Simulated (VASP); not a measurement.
# HoHgF4 (P4/mmm) in VASP: further runs

HoHgF4 is run at these levels: PBE; tasks: single point, relaxation of cell and atoms.

Program: VASP 6.6.1. These are calculated values, not measurements. Logs are shortened: lines on timing, memory, paths and dates and some standing lists are left out, and cuts for length are marked.

### Step 1. The cell of the first run

Symmetry: P4/mmm, No. 123, tetragonal system. Conventional cell: a = 3.303 Å, b = 3.303 Å, c = 7.511 Å, α = 90.00°, β = 90.00°, γ = 90.00°. Ho (site symmetry 4/mmm) has 10 F at 2.16 to 2.57 Å within 2.9 Å. Hg (site symmetry 4/mmm) has 10 F at 2.69 to 2.83 Å and 4 Hg at 3.30 Å within 3.5 Å. Within 2.9 Å of F (site symmetry 4mm) lie 1 Ho at 2.16 Å and 4 F at 2.58 Å and 4 Hg at 2.83 Å. Within 2.8 Å of F (site symmetry 4mm) lie 5 F at 2.13 to 2.58 Å and 4 Ho at 2.57 Å and 1 Hg at 2.69 Å.

The cell was generated, and may not be a known phase.

### Step 2. Single point, PBE

INCAR

```
PREC = Accurate
ENCUT = 600
EDIFF = 1E-6
ISMEAR = 0
SIGMA = 0.1
LREAL = False
LASPH = True
NELM = 200
ALGO = Normal
ISIF = 2
LWAVE = False
LCHARG = False
GGA = PE
NBANDS = 34
GGA_COMPAT = False
LMAXMIX = 6
```

KPOINTS

```
regular mesh
0
Gamma
  4 4 4
```

POSCAR

```
HoHgF4
1.0
    3.3031920831      0.0000000000      0.0000000000
    0.0000000000      3.3031920831      0.0000000000
    0.0000000000      0.0000000000      7.5109210497
Ho Hg F
1 1 4
Direct
    0.0000000000      0.0000000000      0.0000000000
    0.5000000000      0.5000000000      0.5000000000
    0.0000000000      0.0000000000      0.7125080748
    0.5000000000      0.5000000000      0.1416552316
    0.5000000000      0.5000000000      0.8583447684
    0.0000000000      0.0000000000      0.2874919252
```

Potentials or basis: VASP PAW PBE potentials, release 64 (Ho_3, Hg, F), 4f in core.

Command:

```bash
cat potpaw_PBE.64/Ho_3/POTCAR potpaw_PBE.64/Hg/POTCAR potpaw_PBE.64/F/POTCAR > POTCAR
mpirun -np 1 vasp_std > vasp.out
```

OUTCAR:

```text
PREC = Accurate
   ENCUT = 600
   EDIFF = 1E-6
   ISMEAR = 0
   LREAL = False
   LASPH = True
   NELM = 200
   ISIF = 2
   GGA = PE

 ion  position               nearest neighbor table
   1  0.000  0.000  0.000-   3 2.16   6 2.16   5 2.57   4 2.57   4 2.57   5 2.57   4 2.57   5 2.57
                             4 2.57   5 2.57
   2  0.500  0.500  0.500-   4 2.69   5 2.69   3 2.83   6 2.83   3 2.83   6 2.83   3 2.83   6 2.83
                             3 2.83   6 2.83
   3  0.000  0.000  0.713-   1 2.16   2 2.83   2 2.83   2 2.83   2 2.83
   4  0.500  0.500  0.142-   1 2.57   1 2.57   1 2.57   1 2.57   2 2.69
   5  0.500  0.500  0.858-   1 2.57   1 2.57   1 2.57   1 2.57   2 2.69
   6  0.000  0.000  0.287-   1 2.16   2 2.83   2 2.83   2 2.83   2 2.83

  LATTYP: Found a simple tetragonal cell.
 ALAT       =     3.3031920831
 C/A-ratio  =     2.2738372038

  Lattice vectors:

 A1 = (   3.3031920831,   0.0000000000,   0.0000000000)
 A2 = (   0.0000000000,   3.3031920831,   0.0000000000)
 A3 = (   0.0000000000,   0.0000000000,   7.5109210497)

Analysis of symmetry for initial positions (statically):
=====================================================================
 Subroutine PRICEL returns:
 Original cell was already a primitive cell.

 Routine SETGRP: Setting up the symmetry group for a
 simple tetragonal supercell.

 Subroutine GETGRP returns: Found 16 space group operations
 (whereof 16 operations were pure point group operations)
 out of a pool of 16 trial point group operations.

The static configuration has the point symmetry D_4h.

Analysis of symmetry for dynamics (positions and initial velocities):
=====================================================================
 Subroutine PRICEL returns:
 Original cell was already a primitive cell.

 Routine SETGRP: Setting up the symmetry group for a
 simple tetragonal supercell.

 Subroutine GETGRP returns: Found 16 space group operations
 (whereof 16 operations were pure point group operations)
 out of a pool of 16 trial point group operations.

The dynamic configuration has the point symmetry D_4h.

 Subroutine INISYM returns: Found 16 space group operations
 (whereof 16 operations are pure point group operations),
 and found     1 'primitive' translations

----------------------------------------------------------------------------------------

                                     Primitive cell

  volume of cell :      81.9522

  direct lattice vectors                    reciprocal lattice vectors
     3.303192083  0.000000000  0.000000000     0.302737466  0.000000000  0.000000000
     0.000000000  3.303192083  0.000000000     0.000000000  0.302737466  0.000000000
     0.000000000  0.000000000  7.510921050     0.000000000  0.000000000  0.133139464

  length of vectors
     3.303192083  3.303192083  7.510921050     0.302737466  0.302737466  0.133139464

  position of ions in fractional coordinates (direct lattice)
     0.000000000  0.000000000  0.000000000
     0.500000000  0.500000000  0.500000000
     0.000000000  0.000000000  0.712508075
     0.500000000  0.500000000  0.141655232
     0.500000000  0.500000000  0.858344768
     0.000000000  0.000000000  0.287491925

  ion indices of the primitive-cell ions
   primitive index   ion index
                 1           1
                 2           2
                 3           3
                 4           4
                 5           5
                 6           6

----------------------------------------------------------------------------------------

 KPOINTS: regular mesh

Automatic generation of k-mesh.
 Grid dimensions read from file:
 generate k-points for:    4    4    4

 Generating k-lattice:

  Cartesian coordinates                     Fractional coordinates (reciprocal lattice)
     0.075684366  0.000000000  0.000000000     0.250000000  0.000000000  0.000000000
     0.000000000  0.075684366  0.000000000     0.000000000  0.250000000  0.000000000
     0.000000000  0.000000000  0.033284866     0.000000000  0.000000000  0.250000000

  Length of vectors
     0.075684366  0.075684366  0.033284866

  Shift w.r.t. Gamma in fractional coordinates (k-lattice)
     0.000000000  0.000000000  0.000000000

 Subroutine IBZKPT returns following result:
 ===========================================

 Found     18 irreducible k-points:

 Following reciprocal coordinates:
            Coordinates               Weight
  0.000000  0.000000  0.000000      1.000000
  0.250000  0.000000  0.000000      4.000000
  0.500000  0.000000  0.000000      2.000000
  0.250000  0.250000  0.000000      4.000000
  0.500000  0.250000  0.000000      4.000000
  0.500000  0.500000  0.000000      1.000000
[... 10 lines left out ...]
  0.500000  0.250000  0.500000      4.000000
  0.500000  0.500000  0.500000      1.000000
   k-points           NKPTS =     18   k-points in BZ     NKDIM =     18   number of bands    NBANDS=     34
   number of dos      NEDOS =    301   number of ions     NIONS =      6
   total plane-waves  NPLWV =  47040
   dimension x,y,z NGX =    28 NGY =   28 NGZ =   60
   dimension x,y,z NGXF=    56 NGYF=   56 NGZF=  120
   ions per type =               1   1   4
   NGX,Y,Z   is equivalent  to a cutoff of  14.09, 14.09, 13.28 a.u.
   NGXF,Y,Z  is equivalent  to a cutoff of  28.18, 28.18, 26.56 a.u.
 SYSTEM =  unknown system
   PREC   = accura    normal or accurate (medium, high low for compatibility)
   ISTART =      0    job   : 0-new  1-cont  2-samecut
   ICHARG =      2    charge: 1-file 2-atom 10-const
   ISPIN  =      1    spin polarized calculation?
   LNONCOLLINEAR =      F non collinear calculations
   LSORBIT =      F    spin-orbit coupling
   LASPH  =      T    aspherical Exc in radial PAW
   ENCUT  =  600.0 eV  44.10 Ry    6.64 a.u.   6.60  6.60 15.00*2*pi/ulx,y,z
   NELM   =    200;   NELMIN=  2; NELMDL= -5     # of ELM steps
   EDIFF  = 0.1E-05   stopping-criterion for ELM
   LREAL  =      F    real-space projection
   EDIFFG = 0.1E-04   stopping-criterion for IOM
   NSW    =      0    number of steps for IOM
   IBRION =     -1    ionic relax: 0-MD 1-quasi-New 2-CG
   NFREE  =      0    steps in history (QN), initial steepest desc. (CG)
   ISIF   =      2    stress and relaxation
   ISYM   =      2    0-nonsym 1-usesym 2-fastsym
   POTIM  = 0.5000    time-step for ionic-motion
   TEBEG  =    0.0;   TEEND  =   0.0 temperature during run
   PSTRESS=    0.0 pullay stress
   NELECT =      49.0000    total number of electrons
   NUPDOWN=      -1.0000    fix difference up-down
   EMIN   =  10.00;   EMAX   =-10.00  energy-range for DOS
   EFERMI =   0.00;   METHOD = LEGACY
   ISMEAR =     0;   SIGMA  =   0.10  broadening in eV -4-tet -1-fermi 0-gaus
   EFERMI_NEDOS =   21; number of points for ismear=-14 and -15
   IALGO  =     38    algorithm
   IMIX   =      4    mixing-type and parameters
     AMIX     =   0.40;   BMIX     =  1.00
     AMIX_MAG =   1.60;   BMIX_MAG =  1.00
  volume/ion in A,a.u.               =      13.66        92.17
  Fermi-wavevector in a.u.,A,eV,Ry     =   1.379177  2.606266 25.880027  1.902128
  Thomas-Fermi vector in A             =   2.504170
   LORBIT       =      0    0 simple, 1 ext, 2 COOP (PROOUT), +10 PAW based schemes
   GGA     = PE    functional components
   LHFCALC =     F    Hartree Fock is set to
   AEXX    =    0.0000 exact exchange contribution
   IVDW    =     0    specifies the selected vdW correction
   LEPSILON=     F    determine dielectric tensor
   LRPA    =     F    only Hartree local field effects (RPA)
 non-spin polarized calculation
 Gauss-broadening in eV      SIGMA  =   0.10
  energy-cutoff  :      600.00
  volume of cell :       81.95
 maximum number of plane-waves:      2782
 NGX is ok and might be reduce to    28

 number of electron      49.0000032 magnetization

 Free energy of the ion-electron system (eV)
  ---------------------------------------------------
  ext. energy  EPLUGINS =         0.00000000
  ---------------------------------------------------
  free energy    TOTEN  =       -26.86660024 eV

  energy without entropy =      -26.85606738  energy(sigma->0) =      -26.86133381

 E-fermi :   2.0261     XC(G=0): -10.6802

 val. band max:        2.0112388047   @ k =   0.2500   0.2500   0.2500
 cond. band min:       2.1474667834   @ k =   0.2500   0.2500   0.5000
 fundamental gap:      0.1362279786
 Fermi energy:         2.0261007925

 k-point     1 :       0.0000    0.0000    0.0000
  band No.  band energies     occupation
      1     -22.9686      2.00000
      2     -22.1237      2.00000
      3     -22.1237      2.00000
      4     -21.8808      2.00000
      5     -20.4760      2.00000
      6     -19.9407      2.00000
[... 26 lines left out ...]
     33      13.7855      0.00000
     34      13.9244      0.00000

 k-point     2 :       0.2500    0.0000    0.0000
  band No.  band energies     occupation
      1     -23.0053      2.00000
      2     -22.8047      2.00000
      3     -22.0871      2.00000
      4     -21.1366      2.00000
      5     -20.6425      2.00000
      6     -19.9359      2.00000
[... 26 lines left out ...]
     33      11.5451      0.00000
     34      14.3028      0.00000

 k-point     3 :       0.5000    0.0000    0.0000
  band No.  band energies     occupation
      1     -23.4648      2.00000
      2     -22.6087      2.00000
      3     -22.0501      2.00000
      4     -20.8420      2.00000
      5     -20.7762      2.00000
      6     -19.9618      2.00000
[... 26 lines left out ...]
     33      10.8742      0.00000
     34      13.4471      0.00000
[... 482 lines left out ...]
 k-point    17 :       0.5000    0.2500    0.5000
  band No.  band energies     occupation
      1     -23.1558      2.00000
      2     -22.5713      2.00000
      3     -22.3593      2.00000
      4     -21.1400      2.00000
      5     -20.8075      2.00000
      6     -19.8927      2.00000
[... 26 lines left out ...]
     33      11.0830      0.00000
     34      11.9035      0.00000

 k-point    18 :       0.5000    0.5000    0.5000
  band No.  band energies     occupation
      1     -22.6515      2.00000
      2     -22.6515      2.00000
      3     -22.5295      2.00000
      4     -21.7022      2.00000
      5     -20.7689      2.00000
      6     -19.8578      2.00000
[... 26 lines left out ...]
     33      11.7143      0.00000
     34      12.3872      0.00000

------------------------ aborting loop because EDIFF is reached ----------------------------------------

  FORCE on cell =-STRESS in cart. coord.  units (eV):
  Direction    XX          YY          ZZ          XY          YZ          ZX
  --------------------------------------------------------------------------------------
  -------------------------------------------------------------------------------------
  Total       -0.2535585     -0.2535585      0.6496311      0.0000000      0.0000000      0.0000000
  in kB       -4.9571023     -4.9571023     12.7003740      0.0000000      0.0000000      0.0000000
  external PRESSURE =       0.9287231 kB  Pullay stress =       0.0000000 kB

 VOLUME and BASIS-vectors are now :
 -----------------------------------------------------------------------------
  energy-cutoff  :      600.00
  volume of cell :       81.95
      direct lattice vectors                 reciprocal lattice vectors
     3.303192083  0.000000000  0.000000000     0.302737466  0.000000000  0.000000000
     0.000000000  3.303192083  0.000000000     0.000000000  0.302737466  0.000000000
     0.000000000  0.000000000  7.510921050     0.000000000  0.000000000  0.133139464

 POSITION                                       TOTAL-FORCE (eV/Angst)
 -----------------------------------------------------------------------------------
      0.00000      0.00000      0.00000         0.000000      0.000000      0.000000
      1.65160      1.65160      3.75546         0.000000      0.000000      0.000000
      0.00000      0.00000      5.35159         0.000000      0.000000     -0.174178
      1.65160      1.65160      1.06396         0.000000     -0.000000     -0.030789
      1.65160      1.65160      6.44696         0.000000      0.000000      0.030789
      0.00000      0.00000      2.15933        -0.000000      0.000000      0.174178
 -----------------------------------------------------------------------------------
    total drift:                                0.000000      0.000000      0.000000

  FREE ENERGIE OF THE ION-ELECTRON SYSTEM (eV)
  ---------------------------------------------------
  free  energy   TOTEN  =       -26.8666002446 eV

  energy  without entropy=      -26.8560673806  energy(sigma->0) =      -26.86133381
```

Wall time 69 s (1 thread of Intel Xeon Platinum 8488C (Sapphire Rapids), shared host); peak memory 0.23 GiB.

What came out:

* Free energy: -26.8666 eV
* Pressure: 0.1 GPa
* Largest force: 0.174 eV/Å
* Band gap on the k mesh: zero (an odd number of electrons rules out a gap without spin polarisation)

Forces in eV/Å, atoms in the order of the input:
```
Ho   0.000  0.000  0.000
Hg   0.000  0.000  0.000
F    0.000  0.000 -0.174
F    0.000  0.000 -0.031
F    0.000  0.000  0.031
F    0.000  0.000  0.174
```

Stress tensor (GPa, compression positive):
```
-0.50  0.00  0.00
 0.00 -0.50  0.00
 0.00  0.00  1.27
```

Levels at points of the mesh, in eV from the Fermi level:
| k point | band 22 | band 23 | band 24 | band 25 | band 26 | band 27 |
| --- | --- | --- | --- | --- | --- | --- |
| (0.00, 0.00, 0.00) | -2.79 | -2.47 | -2.47 | -1.52 | -0.06 | 2.45 |
| (0.50, 0.00, 0.00) | -2.72 | -2.68 | -2.67 | 0.61 | 2.32 | 3.79 |
| (0.50, 0.50, 0.00) | -3.02 | -2.43 | -2.43 | 1.75 | 4.43 | 5.27 |
| (0.00, 0.00, 0.50) | -2.68 | -2.53 | -2.53 | -0.60 | -0.06 | 2.11 |
| (0.50, 0.00, 0.50) | -2.88 | -2.85 | -2.49 | 0.60 | 2.40 | 3.87 |
| (0.50, 0.50, 0.50) | -2.82 | -2.58 | -2.58 | 2.02 | 4.19 | 4.78 |

Caveat: the k points lie up to 0.48 Å⁻¹ apart, too coarse for converged energies and pressures of a metal; spin-orbit coupling is left out, which moves the levels of the heavy elements; the 4f electrons are frozen in the core, so they carry no moment and show no levels; an odd number of electrons without spin polarisation forces a metal; a magnetic or distorted state may lie lower; the run has no spin polarisation. Spin polarisation is off, so any magnetic state and its effect on volume and gap are missing.

### Step 3. Single point, PBE

This run uses another cell than the first one, of 14.62 Å³/atom.

INCAR

```
PREC     = Accurate       # precision mode
ENCUT    = 600            # plane-wave cutoff, eV
EDIFF    = 1E-6           # SCF threshold, eV
ISMEAR   = 0              # smearing method
SIGMA    = 0.1            # smearing width, eV
LREAL    = F              # projectors in reciprocal space
LASPH    = T              # aspherical terms in the spheres
NELM     = 200            # most SCF steps
ALGO     = Normal         # electronic algorithm
ISIF     = 2              # what is computed and relaxed
LWAVE    = F              # write WAVECAR
LCHARG   = T              # write CHGCAR
GGA      = PE             # functional
LELF     = T              # ELF
LVHAR    = T            
NBANDS   = 34             # bands
GGA_COMPAT= F            
LMAXMIX  = 6              # l up to which the mixer works
```

KPOINTS

```
Automatic mesh
0
Gamma
  4 4 4
```

POSCAR

```
HoHgF4
1.0
    3.7411527600      0.0000000000      0.0000000000
    0.0000000000      3.7411527600      0.0000000000
    0.0000000000      0.0000000000      6.2687348900
Ho Hg F
1 1 4
Direct
    0.0000000000      0.0000000000      0.0000000000
    0.5000000000      0.5000000000      0.5000000000
    0.0000000000      0.0000000000      0.5993260100
    0.5000000000      0.5000000000      0.0993470000
    0.5000000000      0.5000000000      0.9006530000
    0.0000000000      0.0000000000      0.4006739900
```

Potentials or basis: VASP PAW PBE potentials, release 64 (Ho_3, Hg, F), 4f in core.

Command:

```bash
cat potpaw_PBE.64/Ho_3/POTCAR potpaw_PBE.64/Hg/POTCAR potpaw_PBE.64/F/POTCAR > POTCAR
mpirun -np 1 vasp_std > vasp.out
```

Run time: 75 s. Hardware: 1 thread of Intel Xeon Platinum 8488C (Sapphire Rapids), shared host; peak memory 0.23 GiB.

Results (log left out):

* Free energy: -5.0622 eV
* Pressure: 52.9 GPa
* Largest force: 26.659 eV/Å
* Band gap on the k mesh: zero (an odd number of electrons rules out a gap without spin polarisation)

Forces in eV/Å, atoms in the order of the input:
```
Ho    0.000   0.000   0.000
Hg    0.000   0.000   0.000
F     0.000   0.000  25.174
F     0.000   0.000  26.659
F     0.000   0.000 -26.659
F     0.000   0.000 -25.174
```

Stress tensor (GPa, compression positive):
```
 16.45   0.00   0.00
  0.00  16.45   0.00
  0.00   0.00 125.94
```

Levels at points of the mesh, in eV from the Fermi level:
```csv
k point,band 21,band 22,band 23,band 24,band 25,band 26,band 27,band 28
"(0.00, 0.00, 0.00)",-5.14,-5.14,-4.28,-1.64,-1.54,-1.12,1.06,2.07
"(0.50, 0.00, 0.00)",-5.86,-5.47,-1.97,-0.66,-0.44,0.88,1.05,1.40
"(0.50, 0.50, 0.00)",-5.05,-5.05,-1.97,-0.37,0.96,1.15,1.37,1.37
"(0.00, 0.00, 0.50)",-5.11,-5.11,-4.90,-2.29,-1.66,-0.63,1.25,2.07
"(0.50, 0.00, 0.50)",-5.71,-5.42,-2.78,-0.84,-0.08,0.72,1.38,1.58
"(0.50, 0.50, 0.50)",-5.02,-5.02,-2.81,-0.57,0.84,0.93,0.93,1.61
```

Caveat: the k points lie up to 0.42 Å⁻¹ apart, too coarse for converged energies and pressures of a metal; the standard files for N, O and F lose accuracy on very short bonds; spin-orbit coupling is left out, which moves the levels of the heavy elements; the 4f electrons are frozen in the core, so they carry no moment and show no levels; an odd number of electrons without spin polarisation forces a metal; a magnetic or distorted state may lie lower; the run has no spin polarisation.

(Continued in part 2 of 2.)

The gap in the log of VASP goes by the Fermi energy; the results here count the filled bands.